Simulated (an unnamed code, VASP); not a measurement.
**Two plane-wave programs on Ta**

```
CELL_PARAMETERS angstrom
3.28048 0.00000 0.00000
0.00000 3.28048 0.00000
-1.64024 -1.64024 4.92072
ATOMIC_POSITIONS crystal
Ta 0.00000 0.00000 0.00000
Ta 0.33333 0.33333 0.66667
Ta 0.66667 0.66667 0.33333
```

Alike in both runs: task relaxation of cell and atoms; functional PBEsol; k mesh 14 × 14 × 14; occupations gaussian, width 0.1 eV; no spin polarisation.

|  | VASP | unnamed code |
| --- | --- | --- |
| version | VASP 6.6.1 | unnamed code |
| potentials or method | VASP PAW PBE potentials, release 64 (Ta_pv) | scalar-relativistic, plane waves, PAW |
| plane-wave cutoff (eV) | 500 | 420 |
| valence electrons in the cell | 33 | 39 |

|  | VASP | unnamed code | unnamed code less VASP |
| --- | --- | --- | --- |
| gap on the k mesh at the Fermi level, each at its own relaxed structure (eV) | none | none | - |
| relaxed volume (Å³/atom) | 17.69 | 17.67 | -0.017 |
| relaxed length of the cell vector where the two differ most in proportion (Å) | 3.282 | 3.279 | -0.0030 |

VASP's potentials were made for PBE, not for PBEsol. A gap of «none» marks a metal or a gap that the smearing closes. VASP's potentials hold 33 valence electrons a cell and the unnamed code's 39, so a difference there can come from the potentials and not from the codes.

Spin-orbit coupling is off throughout.

Time and hardware:

|  | VASP | unnamed code |
| --- | --- | --- |
| wall time | not given | 53 s |
| run on | 1 core | 1 thread |
| processor | virtual AMD Turin | Arm Neoverse V2 |
| launch command | `mpirun -np 1 vasp_std > vasp.out` | `dft run input.yaml --threads 1 --pin off --max-ram 2560MiB --backend cpu --events-out ev --progress --plain --runs-dir out` |

Each time is that of a single run on a host shared with other jobs, which can slow it. The unnamed code's time covers its whole relaxation, of 4 steps. The unnamed code was a development build.
